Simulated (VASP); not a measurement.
Here is a VASP 6.6.1 calculation.

Contents of INCAR:

```
SYSTEM = In13Se11
  PREC = Accurate
  ENCUT = 400
  EDIFF = 1E-6
  ISMEAR = 0
  SIGMA = 0.01
  LREAL = .False.
  LASPH = .True.
  NELM = 200
  ALGO = Normal
  ISIF = 2
  LWAVE = .False.
  LCHARG = .False.
  ISPIN = 2
  MAGMOM = 0.03 0.04 0 0 0.08 0 0 0.01 0.04 0.02 0.04 0 0.01 0.03 0 0.04 0.03 0.02 0 0.02 0.05 0.03 0 0.02
  LORBIT = 11
  NUPDOWN = 1.0
  GGA = PS
  NELECT = 237.0
  NBANDS = 140
  GGA_COMPAT = .False.
```

KPOINTS

```
Automatic mesh
0
Gamma
  1 1 1
  0.25 0.25 0.25
```

The input POSCAR:

```
In13Se11
1.0
   -3.9736966600      6.8826445000      0.0000000000
  -11.9210899700      0.0000000000      0.0000000000
   -1.9868483300      1.1471074200      8.1298164600
In Se
13 11
Direct
    0.4250658139      0.3234175337      0.3161067489
    0.4816797411      0.3248137104     -0.0360827358
    0.4220336174      0.6506394386      0.3477042156
    0.5245448295      0.6401430460      0.0115110943
    0.2135090639      0.4737216850      0.7315087655
    0.4156717460      0.9813482421      0.3421761237
    0.5090092267      0.9896306099      0.0004592739
    0.9137343800      0.3173799315      0.3250476944
    1.0802755252      0.3277138898     -0.0060311501
    0.9112914658      0.6539992609      0.3469753884
    1.0295468466      0.6175527610      0.0157358960
    0.9151285806      0.9852209051      0.3399849538
    1.0216074431      0.9839558912      0.0034795484
    0.2156741320      0.1067526283      0.8302795376
    0.0568390529      0.0729101081      0.5040548255
    0.0675663155      0.4063185007      0.5047461917
    0.2101803602      0.7668662391      0.8667268350
    0.0577371630      0.7451203473      0.5110856462
    0.7324592703      0.0939545725      0.8320397112
    0.5533051797      0.0795157200      0.4970985821
    0.7290689610      0.4289391261      0.8715608443
    0.5603128453      0.4093919865      0.5083498699
    0.7111694234      0.7737000580      0.8632525330
    0.5516561543      0.7436645783      0.5181850233
```

Potentials or basis: VASP PAW PBE potentials, release 64 (In_d, Se).

Launch:

```console
$ cat potpaw_PBE.64/In_d/POTCAR potpaw_PBE.64/Se/POTCAR > POTCAR
$ mpirun -np 1 vasp_std > vasp.out
```

Question: Predict the largest force.

Answer: 0.034 eV/Å.

Forces in eV/Å, atoms in the order of the input:
```
In  -0.001  0.004 -0.020
In  -0.004 -0.010  0.005
In  -0.004 -0.008 -0.017
In   0.014  0.010  0.014
In  -0.008  0.012  0.002
In   0.003 -0.012 -0.016
In   0.000  0.008  0.012
In  -0.008 -0.011 -0.028
In  -0.009  0.007  0.001
In  -0.007 -0.013 -0.022
In   0.005  0.010  0.000
In  -0.006 -0.010 -0.015
In   0.009  0.018  0.008
Se   0.009 -0.011 -0.021
Se   0.006  0.007  0.022
Se   0.016  0.002  0.025
Se  -0.007 -0.014 -0.014
Se   0.003  0.006  0.027
Se  -0.003 -0.004 -0.027
Se  -0.008  0.006  0.023
Se  -0.001 -0.003 -0.001
Se   0.007  0.000  0.033
Se  -0.002  0.001 -0.015
Se  -0.002  0.006  0.024
```

Caveat: the k points lie up to 0.83 Å⁻¹ apart, too coarse for converged energies, forces and pressures; the cell carries a net charge on a neutralising background, which shifts energy and pressure; the PAW data sets were made with another functional, which shifts forces and pressure a little; the total moment is fixed, so each spin has its own Fermi level and the state may be an excited one.

Cost: the PBEsol single point behind this (24 atoms in its input) took 5.5 min (wall time) on one MPI rank of virtual AMD Turin. The host was shared with other jobs, which can slow a run.
